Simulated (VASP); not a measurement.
Set up this calculation in VASP 6.6.1, as the native input.

* Task: single point
* Functional: PBE-based screened hybrid with 40 % exact exchange
* Potentials or basis: VASP PAW PBE potentials, release 64 (Eu, S)
* Cutoff: 520 eV
* k mesh: 4 × 4 × 4
* Occupations: gaussian, width 0.05 eV
* Spin: collinear spin, ferromagnetic start
* Starting moments: [7.55, 0.0] μB
* Dipole correction: no
* Grid for exact exchange (PRECFOCK): Normal
* Share of exact exchange: 0.4
* Further INCAR settings: ALGO = Normal; EDIFF = 1e-06; NBANDS = 22
* Screening parameter: 0.20787 1/Å

Crystal: EuS.

```xyz
2
Lattice="0.0000 2.9785 2.9785 2.9785 0.0000 2.9785 2.9785 2.9785 0.0000" Properties=species:S:1:pos:R:3 pbc="T T T"
Eu    2.9785    2.9785    2.9785
S     0.0000    0.0000    0.0000
```

One way to write it, as run:

POSCAR

```
EuS
1.0
    0.0000000000      2.9785018670      2.9785018670
    2.9785018670      0.0000000000      2.9785018670
    2.9785018670      2.9785018670      0.0000000000
Eu S
1 1
Direct
    0.5000000000      0.5000000000      0.5000000000
    0.0000000000      0.0000000000      0.0000000000
```

INCAR.step1

```
PREC = Accurate
ENCUT = 520
EDIFF = 1E-5
ISMEAR = 0
SIGMA = 0.05
LREAL = F
LASPH = T
NELM = 200
ALGO = Normal
ISIF = 2
LWAVE = T
LCHARG = F
ISPIN = 2
MAGMOM = 7.55 0
LORBIT = 11
LMAXMIX = 6
GGA = PE
NBANDS = 22
GGA_COMPAT = F
```

INCAR.step2

```
PREC = Accurate
ENCUT = 520
EDIFF = 1E-6
ISMEAR = 0
SIGMA = 0.05
LREAL = F
LASPH = T
NELM = 200
ALGO = Normal
ISIF = 2
LWAVE = F
LCHARG = F
ISPIN = 2
MAGMOM = 7.55 0
LORBIT = 11
LMAXMIX = 6
GGA = PE
LHFCALC = T
AEXX = 0.4
HFSCREEN = 0.20787
PRECFOCK = Normal
ISTART = 1
NBANDS = 22
GGA_COMPAT = F
```

KPOINTS

```
regular mesh
0
Gamma
  4 4 4
```

Potentials or basis: VASP PAW PBE potentials, release 64 (Eu, S).

Command:

```sh
$ cat potpaw_PBE.64/Eu/POTCAR potpaw_PBE.64/S/POTCAR > POTCAR
$ cp INCAR.step1 INCAR
$ mpirun -np 1 vasp_std > vasp.out
$ cp INCAR.step2 INCAR
$ mpirun -np 1 vasp_std > vasp.out
```

It gave:

```json
{
  "Pressure": "0.4 GPa",
  "Band gap on the k mesh": "1.69 eV (least direct gap 2.03 eV)",
  "Net moment": "7.00 μB per cell",
  "Site moments": "Eu +6.75; S -0.05 μB",
  "Valence electrons inside the program's atomic spheres": "Eu 14.94; S 3.79"
}
```

Caveat: the k points lie up to 0.46 Å⁻¹ apart; the PAW data sets were made with another functional, which shifts forces and pressure a little; spin-orbit coupling is left out, which moves the levels of the heavy elements; a cell with one magnetic atom can't hold antiferromagnetic order, which such compounds often take.

Wall time 30 min on 1 thread of Oxide Virtual Turin-like Processor, with other jobs on the host, peak memory 0.29 GiB.
